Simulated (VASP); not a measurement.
# FeO (rock salt type) (Fm-3m) in VASP: a series of runs

FeO (rock salt type) is run at these levels: r2SCAN, PBE; tasks: single point.

Program: VASP 6.6.1. These are calculated values, not measurements. Logs are shortened: lines on timing, memory, paths and dates and some standing lists are left out, and cuts for length are marked.

## (1) The cell of the first run

Symmetry: Fm-3m, No. 225, cubic system. The conventional cell has a = 4.023 Å, b = 4.023 Å, c = 4.023 Å, α = 90.00°, β = 90.00°, γ = 90.00°. Within 2.7 Å of Fe (site symmetry m-3m) lie 6 O at 2.01 Å. O (site symmetry m-3m) has 6 Fe at 2.01 Å within 2.7 Å.

## (2) Single point, r2SCAN

POSCAR reads:

```
FeO
1.0
    0.0000000000      2.0115552952      2.0115552952
    2.0115552952      0.0000000000      2.0115552952
    2.0115552952      2.0115552952      0.0000000000
Fe O
1 1
Direct
    0.0000000000      0.0000000000      0.0000000000
    0.5000000000      0.5000000000      0.5000000000
```

INCAR.step1 reads:

```
ALGO = Normal
EDIFF = 1E-4
ENCUT = 520
GGA = PE
ISMEAR = -1
LASPH = True
LCHARG = False
LREAL = False
LWAVE = True
NBANDS = 14
NELM = 80
PREC = Accurate
SIGMA = 0.1
```

INCAR.step2 reads:

```
ALGO = Normal
EDIFF = 1E-6
ENCUT = 520
ISIF = 2
ISMEAR = -1
ISTART = 1
LASPH = True
LCHARG = False
LMIXTAU = True
LREAL = False
LWAVE = False
METAGGA = R2SCAN
NBANDS = 14
NELM = 80
PREC = Accurate
SIGMA = 0.1
```

KPOINTS reads:

```
k-points
0
Gamma
  14 14 14
```

Potentials or basis: VASP PAW PBE potentials, release 64 (Fe, O).

Started as:

```sh
> cat potpaw_PBE.64/Fe/POTCAR potpaw_PBE.64/O/POTCAR > POTCAR
> cp INCAR.step1 INCAR
> mpirun -np 1 vasp_std > vasp.out
> cp INCAR.step2 INCAR
> mpirun -np 1 vasp_std > vasp.out
```

OUTCAR:

```text
EDIFF = 1E-6
   ENCUT = 520
   ISIF = 2
   ISMEAR = -1
   ISTART = 1
   LASPH = True
   LREAL = False
   METAGGA = R2SCAN
   NELM = 80
   PREC = Accurate

 ion  position               nearest neighbor table
   1  0.000  0.000  0.000-   2 2.01   2 2.01   2 2.01   2 2.01   2 2.01   2 2.01
   2  0.500  0.500  0.500-   1 2.01   1 2.01   1 2.01   1 2.01   1 2.01   1 2.01

  LATTYP: Found a face centered cubic cell.
 ALAT       =     4.0231105904

  Lattice vectors:

 A1 = (   0.0000000000,   2.0115552952,   2.0115552952)
 A2 = (   2.0115552952,   0.0000000000,   2.0115552952)
 A3 = (   2.0115552952,   2.0115552952,   0.0000000000)

Analysis of symmetry for initial positions (statically):
=====================================================================
 Subroutine PRICEL returns:
 Original cell was already a primitive cell.

 Routine SETGRP: Setting up the symmetry group for a
 face centered cubic supercell.

 Subroutine GETGRP returns: Found 48 space group operations
 (whereof 48 operations were pure point group operations)
 out of a pool of 48 trial point group operations.

The static configuration has the point symmetry O_h .

Analysis of symmetry for dynamics (positions and initial velocities):
=====================================================================
 Subroutine PRICEL returns:
 Original cell was already a primitive cell.

 Routine SETGRP: Setting up the symmetry group for a
 face centered cubic supercell.

 Subroutine GETGRP returns: Found 48 space group operations
 (whereof 48 operations were pure point group operations)
 out of a pool of 48 trial point group operations.

The dynamic configuration has the point symmetry O_h .

 Subroutine INISYM returns: Found 48 space group operations
 (whereof 48 operations are pure point group operations),
 and found     1 'primitive' translations

----------------------------------------------------------------------------------------

                                     Primitive cell

  volume of cell :      16.2789

  direct lattice vectors                    reciprocal lattice vectors
     0.000000000  2.011555295  2.011555295    -0.248563885  0.248563885  0.248563885
     2.011555295  0.000000000  2.011555295     0.248563885 -0.248563885  0.248563885
     2.011555295  2.011555295  0.000000000     0.248563885  0.248563885 -0.248563885

  length of vectors
     2.844768780  2.844768780  2.844768780     0.430525279  0.430525279  0.430525279

  position of ions in fractional coordinates (direct lattice)
     0.000000000  0.000000000  0.000000000
     0.500000000  0.500000000  0.500000000

  ion indices of the primitive-cell ions
   primitive index   ion index
                 1           1
                 2           2

----------------------------------------------------------------------------------------

 KPOINTS: k-points

Automatic generation of k-mesh.
 Grid dimensions read from file:
 generate k-points for:   14   14   14

 Generating k-lattice:

  Cartesian coordinates                     Fractional coordinates (reciprocal lattice)
    -0.017754563  0.017754563  0.017754563     0.071428571  0.000000000  0.000000000
     0.017754563 -0.017754563  0.017754563     0.000000000  0.071428571  0.000000000
     0.017754563  0.017754563 -0.017754563     0.000000000  0.000000000  0.071428571

  Length of vectors
     0.030751806  0.030751806  0.030751806

  Shift w.r.t. Gamma in fractional coordinates (k-lattice)
     0.000000000  0.000000000  0.000000000

 Subroutine IBZKPT returns following result:
 ===========================================

 Found    104 irreducible k-points:

 Following reciprocal coordinates:
            Coordinates               Weight
  0.000000  0.000000  0.000000      1.000000
  0.071429  0.000000  0.000000      8.000000
  0.142857  0.000000  0.000000      8.000000
  0.214286  0.000000  0.000000      8.000000
  0.285714  0.000000  0.000000      8.000000
  0.357143  0.000000  0.000000      8.000000
[... 16 lines left out ...]
  0.214286  0.142857  0.000000     24.000000
  0.285714  0.142857  0.000000     24.000000
 [... further k-points ...]
   k-points           NKPTS =    104   k-points in BZ     NKDIM =    104   number of bands    NBANDS=     14
   number of dos      NEDOS =    301   number of ions     NIONS =      2
   total plane-waves  NPLWV =  13824
   dimension x,y,z NGX =    24 NGY =   24 NGZ =   24
   dimension x,y,z NGXF=    48 NGYF=   48 NGZF=   48
   ions per type =               1   1
   NGX,Y,Z   is equivalent  to a cutoff of  14.03, 14.03, 14.03 a.u.
   NGXF,Y,Z  is equivalent  to a cutoff of  28.05, 28.05, 28.05 a.u.
 SYSTEM =  unknown system
   PREC   = accura    normal or accurate (medium, high low for compatibility)
   ISTART =      1    job   : 0-new  1-cont  2-samecut
   ICHARG =      0    charge: 1-file 2-atom 10-const
   ISPIN  =      1    spin polarized calculation?
   LNONCOLLINEAR =      F non collinear calculations
   LSORBIT =      F    spin-orbit coupling
   LASPH  =      T    aspherical Exc in radial PAW
   ENCUT  =  520.0 eV  38.22 Ry    6.18 a.u.   5.29  5.29  5.29*2*pi/ulx,y,z
   NELM   =     80;   NELMIN=  2; NELMDL=  0     # of ELM steps
   EDIFF  = 0.1E-05   stopping-criterion for ELM
   LREAL  =      F    real-space projection
   EDIFFG = 0.1E-04   stopping-criterion for IOM
   NSW    =      0    number of steps for IOM
   IBRION =     -1    ionic relax: 0-MD 1-quasi-New 2-CG
   NFREE  =      0    steps in history (QN), initial steepest desc. (CG)
   ISIF   =      2    stress and relaxation
   ISYM   =      2    0-nonsym 1-usesym 2-fastsym
   POTIM  = 0.5000    time-step for ionic-motion
   TEBEG  =    0.0;   TEEND  =   0.0 temperature during run
   PSTRESS=    0.0 pullay stress
   NELECT =      14.0000    total number of electrons
   NUPDOWN=      -1.0000    fix difference up-down
   EMIN   =  10.00;   EMAX   =-10.00  energy-range for DOS
   EFERMI =   0.00;   METHOD = LEGACY
   ISMEAR =    -1;   SIGMA  =   0.10  broadening in eV -4-tet -1-fermi 0-gaus
   EFERMI_NEDOS =   21; number of points for ismear=-14 and -15
   IALGO  =     38    algorithm
   IMIX   =      4    mixing-type and parameters
     AMIX     =   0.40;   BMIX     =  1.00
     AMIX_MAG =   1.60;   BMIX_MAG =  1.00
  volume/ion in A,a.u.               =       8.14        54.93
  Fermi-wavevector in a.u.,A,eV,Ry     =   1.556834  2.941989 32.976861  2.423731
  Thomas-Fermi vector in A             =   2.660572
   LORBIT       =      0    0 simple, 1 ext, 2 COOP (PROOUT), +10 PAW based schemes
   METAGGA = R2SCAN    functional components
   LHFCALC =     F    Hartree Fock is set to
   AEXX    =    0.0000 exact exchange contribution
   IVDW    =     0    specifies the selected vdW correction
   LEPSILON=     F    determine dielectric tensor
   LRPA    =     F    only Hartree local field effects (RPA)
 non-spin polarized calculation
  energy-cutoff  :      520.00
  volume of cell :       16.28
 maximum number of plane-waves:       452
 NGX is ok and might be reduce to    24
   NGX = 11   NGY = 11   NGZ = 11

 number of electron      13.9999995 magnetization

 Free energy of the ion-electron system (eV)
  ---------------------------------------------------
  ext. energy  EPLUGINS =         0.00000000
  ---------------------------------------------------
  free energy    TOTEN  =       -21.35988642 eV

  energy without entropy =      -21.32189159  energy(sigma->0) =      -21.34088900

 E-fermi :   7.9129     XC(G=0): -14.1187

 val. band max:        7.8371683307   @ k =   0.1429   0.0714   0.0000
 cond. band min:       7.9564918082   @ k =   0.2143   0.1429   0.0000
 fundamental gap:      0.1193234775
 Fermi energy:         7.9129388585

 k-point     1 :       0.0000    0.0000    0.0000
  band No.  band energies     occupation
      1     -15.5198      2.00000
      2       3.3112      2.00000
      3       3.3112      2.00000
      4       3.3112      2.00000
      5       5.8214      2.00000
      6       5.8217      2.00000
      7       5.8217      2.00000
      8       7.5384      1.95384
      9       7.5387      1.95369
     10      10.7982      0.00000
     11      25.8555      0.00000
     12      28.7300      0.00000
     13      28.7303      0.00000
     14      28.7303      0.00000

 k-point     2 :       0.0714    0.0000    0.0000
  band No.  band energies     occupation
      1     -15.4515      2.00000
      2       2.8715      2.00000
      3       3.0952      2.00000
      4       3.0952      2.00000
      5       5.9104      2.00000
      6       5.9106      2.00000
      7       5.9596      2.00000
      8       7.7703      1.61277
      9       7.7706      1.61175
     10      11.1289      0.00000
     11      25.1668      0.00000
     12      28.6337      0.00000
     13      28.6339      0.00000
     14      29.2144      0.00000

 k-point     3 :       0.1429    0.0000    0.0000
  band No.  band energies     occupation
      1     -15.2541      2.00000
      2       1.8665      2.00000
      3       2.5961      2.00000
      4       2.5961      2.00000
      5       6.1231      2.00000
      6       6.1233      2.00000
      7       6.2211      2.00000
      8       8.3560      0.02354
      9       8.3563      0.02347
     10      11.9563      0.00000
     11      23.7838      0.00000
     12      28.1960      0.00000
     13      28.1961      0.00000
     14      30.0580      0.00000

 k-point     4 :       0.2143    0.0000    0.0000
  band No.  band energies     occupation
      1     -14.9540      2.00000
      2       0.6885      2.00000
      3       2.0292      2.00000
      4       2.0292      2.00000
      5       6.4006      2.00000
      6       6.4008      2.00000
      7       6.5143      2.00000
      8       9.0942      0.00001
      9       9.0945      0.00001
     10      12.9513      0.00000
     11      22.3228      0.00000
     12      27.2504      0.00000
     13      27.2505      0.00000
     14      30.8430      0.00000

 k-point     5 :       0.2857    0.0000    0.0000
  band No.  band energies     occupation
      1     -14.5971      2.00000
      2      -0.4411      2.00000
      3       1.5169      2.00000
      4       1.5169      2.00000
      5       6.7031      1.99999
      6       6.7033      1.99999
      7       6.8485      1.99995
      8       9.8291      0.00000
      9       9.8294      0.00000
     10      13.7866      0.00000
     11      21.1286      0.00000
[... 276 lines left out ...]
 k-point    22 :       0.1429    0.1429    0.0000
  band No.  band energies     occupation
      1     -15.1817      2.00000
      2       1.3331      2.00000
      3       2.7388      2.00000
      4       2.7388      2.00000
      5       5.4995      2.00000
      6       6.6118      2.00000
      7       6.6118      2.00000
      8       7.6669      1.84257
      9       8.6540      0.00121
     10      12.5739      0.00000
     11      24.0140      0.00000
     12      27.5123      0.00000
     13      27.5123      0.00000
     14      28.8023      0.00000

 k-point    23 :       0.2143    0.1429    0.0000
  band No.  band energies     occupation
      1     -14.9777      2.00000
      2       0.6474      2.00000
      3       2.3446      2.00000
      4       2.4397      2.00000
      5       5.4907      2.00000
      6       6.8496      1.99995
      7       6.8790      1.99994
      8       7.9565      0.78561
      9       9.0501      0.00002
     10      13.4527      0.00000
     11      23.1875      0.00000
     12      26.4743      0.00000
     13      27.0584      0.00000
     14      28.2534      0.00000

 k-point    24 :       0.2857    0.1429    0.0000
  band No.  band energies     occupation
      1     -14.6967      2.00000
      2      -0.0810      2.00000
      3       1.7376      2.00000
      4       2.0154      2.00000
      5       5.6973      2.00000
      6       7.0420      1.99967
      7       7.1223      1.99926
      8       8.5444      0.00361
      9       9.6019      0.00000
     10      14.3524      0.00000
     11      21.9970      0.00000
     12      25.0241      0.00000
     13      26.4434      0.00000
     14      29.0265      0.00000

 [... further k-points ...]
[... 5 lines left out ...]
  --------------------------------------------------------------------------------------
  -------------------------------------------------------------------------------------
  Total        1.4392033      1.4392033      1.4392033     -0.0000000      0.0000000      0.0000000
  in kB      141.6468093    141.6468093    141.6468093     -0.0000000      0.0000000      0.0000000
  external PRESSURE =     141.6468093 kB  Pullay stress =       0.0000000 kB

 VOLUME and BASIS-vectors are now :
 -----------------------------------------------------------------------------
  energy-cutoff  :      520.00
  volume of cell :       16.28
      direct lattice vectors                 reciprocal lattice vectors
     0.000000000  2.011555295  2.011555295    -0.248563885  0.248563885  0.248563885
     2.011555295  0.000000000  2.011555295     0.248563885 -0.248563885  0.248563885
     2.011555295  2.011555295  0.000000000     0.248563885  0.248563885 -0.248563885

 POSITION                                       TOTAL-FORCE (eV/Angst)
 -----------------------------------------------------------------------------------
      0.00000      0.00000      0.00000        -0.000000     -0.000000     -0.000000
      2.01156      2.01156      2.01156         0.000000      0.000000      0.000000
 -----------------------------------------------------------------------------------
    total drift:                                0.000000     -0.000000     -0.000000

  FREE ENERGIE OF THE ION-ELECTRON SYSTEM (eV)
  ---------------------------------------------------
  free  energy   TOTEN  =       -21.3598864184 eV

  energy  without entropy=      -21.3218915886  energy(sigma->0) =      -21.34088900
```

It took 34 s on 1 thread of Intel Xeon 6975P-C (Granite Rapids), shared host; peak memory 0.16 GiB.

Results:

```yaml
Free_energy: -21.3599 eV
Pressure: 14.2 GPa
Band_gap_on_the_k_mesh: zero (bands 7 and 8 overlap by 0.11 eV)
```

Caveat: the cell stands under pressure; the PAW data sets were made with another functional, which shifts forces and pressure a little; the run has no spin polarisation; semilocal functionals often make such compounds metallic where correlation or magnetic order opens a gap, which also shifts bond lengths.

## (3) Single point, r2SCAN

This run uses another cell than the first one, of 8.40 Å³/atom.

POSCAR reads:

```
FeO
1.0
    0.0000000000      2.0325105043      2.0325105043
    2.0325105043      0.0000000000      2.0325105043
    2.0325105043      2.0325105043      0.0000000000
Fe O
1 1
Direct
    0.0000000000      0.0000000000      0.0000000000
    0.5000000000      0.5000000000      0.5000000000
```

INCAR.step1 reads:

```
PREC = Accurate
ENCUT = 520
ISMEAR = -1
SIGMA = 0.1
LREAL = F
LASPH = T
NELM = 60
NBANDS = 14
GGA = PE
ALGO = Normal
EDIFF = 1E-4
LWAVE = T
LCHARG = F
```

INCAR.step2 reads:

```
PREC = Accurate
ENCUT = 520
EDIFF = 1E-7
ISMEAR = -1
SIGMA = 0.1
LREAL = F
LASPH = T
NELM = 60
ALGO = Normal
ISIF = 2
LWAVE = F
LCHARG = F
METAGGA = R2SCAN
LMIXTAU = T
NBANDS = 14
ISTART = 1
```

KPOINTS reads:

```
Automatic mesh
0
Gamma
  14 14 14
```

Potentials or basis: VASP PAW PBE potentials, release 64 (Fe, O).

Started as:

```sh
> cat potpaw_PBE.64/Fe/POTCAR potpaw_PBE.64/O/POTCAR > POTCAR
> cp INCAR.step1 INCAR
> mpirun -np 1 vasp_std > vasp.out
> cp INCAR.step2 INCAR
> mpirun -np 1 vasp_std > vasp.out
```

OUTCAR:

```text
PREC = Accurate
   ENCUT = 520
   EDIFF = 1E-7
   ISMEAR = -1
   LREAL = F
   LASPH = T
   NELM = 60
   ISIF = 2
   METAGGA = R2SCAN
   ISTART = 1

 ion  position               nearest neighbor table
   1  0.000  0.000  0.000-   2 2.03   2 2.03   2 2.03   2 2.03   2 2.03   2 2.03
   2  0.500  0.500  0.500-   1 2.03   1 2.03   1 2.03   1 2.03   1 2.03   1 2.03

  LATTYP: Found a face centered cubic cell.
 ALAT       =     4.0650210086

  Lattice vectors:

 A1 = (   0.0000000000,   2.0325105043,   2.0325105043)
 A2 = (   2.0325105043,   0.0000000000,   2.0325105043)
[... 586 lines left out ...]
     11      21.3769      0.00000
     12      24.2711      0.00000
     13      25.7114      0.00000
     14      28.2386      0.00000

 [... further k-points ...]
[... 5 lines left out ...]
  --------------------------------------------------------------------------------------
  -------------------------------------------------------------------------------------
  Total        0.5180923      0.5180923      0.5180923      0.0000000      0.0000000     -0.0000000
  in kB       49.4298519     49.4298519     49.4298519      0.0000000      0.0000000     -0.0000000
  external PRESSURE =      49.4298519 kB  Pullay stress =       0.0000000 kB

 VOLUME and BASIS-vectors are now :
 -----------------------------------------------------------------------------
  energy-cutoff  :      520.00
  volume of cell :       16.79
      direct lattice vectors                 reciprocal lattice vectors
     0.000000000  2.032510504  2.032510504    -0.246001189  0.246001189  0.246001189
     2.032510504  0.000000000  2.032510504     0.246001189 -0.246001189  0.246001189
     2.032510504  2.032510504  0.000000000     0.246001189  0.246001189 -0.246001189

 POSITION                                       TOTAL-FORCE (eV/Angst)
 -----------------------------------------------------------------------------------
      0.00000      0.00000      0.00000        -0.000000     -0.000000      0.000000
      2.03251      2.03251      2.03251         0.000000      0.000000     -0.000000
 -----------------------------------------------------------------------------------
    total drift:                                0.000000     -0.000000     -0.000000

  FREE ENERGIE OF THE ION-ELECTRON SYSTEM (eV)
  ---------------------------------------------------
  free  energy   TOTEN  =       -21.3909656475 eV

  energy  without entropy=      -21.3563428947  energy(sigma->0) =      -21.37365427
```

OSZICAR.step1:

```text
N       E                     dE             d eps       ncg     rms          rms(c)
DAV:   1     0.686506462368E+02    0.68651E+02   -0.75194E+03  3120   0.127E+03
DAV:   2    -0.123184795000E+02   -0.80969E+02   -0.71104E+02  3184   0.243E+02
DAV:   3    -0.159936702939E+02   -0.36752E+01   -0.35532E+01  3320   0.576E+01
DAV:   4    -0.160228741313E+02   -0.29204E-01   -0.29193E-01  3152   0.498E+00
DAV:   5    -0.160231461764E+02   -0.27205E-03   -0.27204E-03  3422   0.519E-01    0.154E+01
DAV:   6    -0.149520085447E+02    0.10711E+01   -0.14976E+01  3104   0.638E+01    0.133E+01
DAV:   7    -0.138708784547E+02    0.10811E+01   -0.61208E+00  3046   0.451E+01    0.618E+00
DAV:   8    -0.138628350059E+02    0.80434E-02   -0.37010E-01  3318   0.982E+00    0.133E+00
DAV:   9    -0.138567640467E+02    0.60710E-02   -0.30231E-02  3744   0.300E+00    0.287E-01
DAV:  10    -0.138565946642E+02    0.16938E-03   -0.68417E-03  3488   0.151E+00    0.166E-01
DAV:  11    -0.138563679925E+02    0.22667E-03   -0.11215E-03  3690   0.588E-01    0.144E-02
DAV:  12    -0.138563722373E+02   -0.42448E-05   -0.30623E-05  1534   0.611E-02
   1 F= -.13856372E+02 E0= -.13782574E+02  d E =-.147596E+00
```

Run time: 42 s. Hardware: 1 thread of Intel Xeon 6975P-C (Granite Rapids), shared host; peak memory 0.15 GiB.

Results:

```
Free energy            : -21.3910 eV
Pressure               : 4.9 GPa
Band gap on the k mesh : zero (bands 7 and 8 overlap by 0.02 eV)
```

Levels at points of the mesh, in eV from the Fermi level:
```csv
k point,band 5,band 6,band 7,band 8,band 9,band 10
"(0.00, 0.00, 0.00)",-2.01,-2.01,-2.01,-0.31,-0.31,2.65
"(0.50, 0.00, 0.00)",-0.66,-0.66,-0.30,3.00,3.00,6.12
"(0.50, 0.50, 0.00)",-3.51,-0.30,-0.30,0.36,1.16,8.72
```

Caveat: the cell stands under pressure; the PAW data sets were made with another functional, which shifts forces and pressure a little; the run has no spin polarisation; semilocal functionals often make such compounds metallic where correlation or magnetic order opens a gap, which also shifts bond lengths. With open d or f shells a metallic result of r2SCAN can be an artefact of self-interaction; +U or a hybrid may open a gap.

(Part 1 of 2 ends here.)

The gap in the log of VASP goes by the Fermi energy; the results here count the filled bands.